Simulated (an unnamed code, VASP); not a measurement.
**Ru: VASP beside the unnamed code**

```
CELL_PARAMETERS angstrom
2.71980 0.00000 0.00000
-1.35990 2.35541 0.00000
0.00000 0.00000 4.64040
ATOMIC_POSITIONS crystal
Ru 0.33333 0.66667 0.25000
Ru 0.66667 0.33333 0.75000
```

Alike in both runs: task single point; functional PBE; k mesh 18 × 18 × 10; occupations gaussian, width 0.15 eV; no spin polarisation.

|  | VASP | unnamed code |
| --- | --- | --- |
| version | VASP 6.6.1 | unnamed code |
| potentials or method | VASP PAW PBE potentials, release 64 (Ru_pv) | scalar-relativistic, plane waves, PAW |
| plane-wave cutoff (eV) | 520 | 420 |
| valence electrons in the cell | 28 | 32 |

```tsv
	VASP	unnamed code	unnamed code less VASP
gap on the k mesh at the Fermi level (eV)	none	none	-
pressure (GPa)	-18.8	-18.7	+0.08
traceless stress, the component that is largest in VASP (GPa)	-18.63	-18.66	-0.035
```

A gap of «none» marks a metal or a gap that the smearing closes. VASP's potentials hold 28 valence electrons a cell and the unnamed code's 32, so a difference there can come from the potentials and not from the codes.

Run times:

|  | VASP | unnamed code |
| --- | --- | --- |
| wall time | not given | 10 s |
| run on | 1 core | 1 thread |
| processor | Intel Xeon Platinum 8488C (Sapphire Rapids) | Arm Neoverse N1 |
| launch command | `mpirun -np 1 vasp_std > vasp.out` | `dft run input.yaml --threads 1 --pin off --max-ram 2048MiB --backend cpu --events-out ev --progress --plain --runs-dir out` |

Each time is that of a single run on a shared host, so it is rough. A run may also have computed things that aren't shown. The unnamed code was a development build.
